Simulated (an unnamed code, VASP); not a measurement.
K: VASP beside the unnamed code

INCAR

```
SYSTEM = K
PREC     = Accurate       ! precision mode
ENCUT    = 520            ! plane-wave cutoff, eV
EDIFF    = 1E-7           ! SCF threshold, eV
ISMEAR   = -1             ! smearing method
SIGMA    = 0.1            ! smearing width, eV
LREAL    = .False.        ! projectors in reciprocal space
LASPH    = .True.         ! aspherical terms in the spheres
NELM     = 60             ! most SCF steps
ALGO     = Normal         ! electronic algorithm
ISIF     = 2              ! what is computed and relaxed
LWAVE    = .False.        ! write WAVECAR
LCHARG   = .False.        ! write CHGCAR
GGA      = PS             ! functional
NBANDS   = 16             ! bands
```

File KPOINTS:

```
regular mesh
0
Gamma
  9 9 5
  0 0 0
```

POSCAR

```
K
1.0
    4.4607537237      0.0000000000      0.0000000000
   -2.2303768618      3.8631260447      0.0000000000
    0.0000000000      0.0000000000      7.2844108307
K
2
Direct
    0.3333333333      0.6666666667      0.2500000000
    0.6666666667      0.3333333333      0.7500000000
```

Input for the unnamed code:

```yaml
crystal:
  lattice:
    - [4.4607537237, 0.0, 0.0]
    - [-2.2303768618, 3.8631260447, 0.0]
    - [0.0, 0.0, 7.2844108307]
  atoms:
    - { symbol: K, position: [0.3333333333, 0.6666666667, 0.25] }
    - { symbol: K, position: [0.6666666667, 0.3333333333, 0.75] }
hamiltonian:
  xc: pbesol
  pseudopotentials:
    kind: paw
    paw:
      K: "pseudopotentials/K.paw"
basis:
  ecutwfc: 420
  fft_grid_basis: typed
kpoints:
  mp_grid: { grid: [9, 9, 5], shift: [0, 0, 0] }
magnetization:
  spin_polarized: false
scf:
  occupations: { method: fermi_dirac, width: 0.1 }
  lower_state_search: "off"
output:
  stress: true
  write_density: true
  write_potential: true
  elf: true
  volumetric_format: npy
```

Alike in both runs: task single point; functional PBEsol; k mesh 9 × 9 × 5; occupations fermi-dirac, width 0.1 eV; no spin polarisation.

```csv
,VASP,unnamed code
version,VASP 6.6.1,unnamed code
potentials or method,"VASP PAW PBE potentials, release 64 (K_sv)","plane waves (420 eV) with PAW, scalar-relativistic"
plane-wave cutoff (eV),520,420
valence electrons in the cell,18,18
```

```csv
,VASP,unnamed code,unnamed code less VASP
pressure (GPa),0.6,0.6,+0.02
"traceless stress, the component that is largest in VASP (GPa)",0.06,0.06,0.000
```

VASP's potentials were made for PBE, not for PBEsol, and the unnamed code warns of the same on its side.

How long it took:

|  | VASP | unnamed code |
| --- | --- | --- |
| wall time | not given | 2.1 s |
| run on | 1 core | 2 threads |
| processor | Intel Xeon Platinum 8488C (Sapphire Rapids) | Arm Neoverse V1 |
| launch command | `mpirun -np 1 vasp_std > vasp.out` | not recorded |

Each time is that of a single run on a host shared with other jobs, which can slow it. A time includes anything else that the run computed. The unnamed code was a development build. These times show the scale of the cost.
